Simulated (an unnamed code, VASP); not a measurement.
# Hg in VASP and in the unnamed code

```xyz
2
Lattice="0.0000 2.8320 2.8320 2.8320 0.0000 2.8320 2.8320 2.8320 0.0000" Properties=species:S:1:pos:R:3 pbc="T T T"
Hg   -0.7080   -0.7080   -0.7080
Hg    0.7080    0.7080    0.7080
```

Change from the starting cell: volume scaled by 0.68, PAW files.

Alike in both runs: task single point; functional LDA; k mesh 12 × 12 × 12; occupations fermi-dirac, width 0.1 eV; no spin polarisation.

|  | VASP | unnamed code |
| --- | --- | --- |
| version | VASP 6.6.1 | unnamed code |
| potentials or method | VASP PAW LDA potentials, release 64 (Hg) | PAW with the unnamed code's default frozen-core files, scalar-relativistic |
| plane-wave cutoff (eV) | 520 | 420 |
| valence electrons in the cell | 24 | 40 |

The unnamed code gave:

| Item | Value |
| --- | --- |
| pressure (GPa) | 36.3 |

Question: Estimate VASP's values.

Answer: Pressure (GPa): 39.5.

LDA's correlation is that of Perdew and Zunger in VASP and of Perdew and Wang (1992) in the unnamed code. Both programs put the cell under a high pressure, so it lies far from rest at this level. VASP's potentials hold 24 valence electrons a cell and the unnamed code's 40, so a difference there can come from the potentials and not from the codes.

Neither program's run includes spin-orbit coupling.

Run times:

|  | VASP | unnamed code |
| --- | --- | --- |
| wall time | not given | 6.9 s |
| run on | 1 core | 1 thread |
| processor | Intel Xeon 6975P-C (Granite Rapids) | Arm Neoverse V1 |
| launch command | `mpirun -np 1 vasp_std > vasp.out` | `dft run input.yaml --threads 1 --pin off --max-ram 2048MiB --backend cpu --events-out ev --progress --plain --runs-dir out` |

Each run was timed once on a host shared with other jobs, which can slow it. A run may also have computed things that aren't shown. The unnamed code was a development build. These times show the scale of the cost.
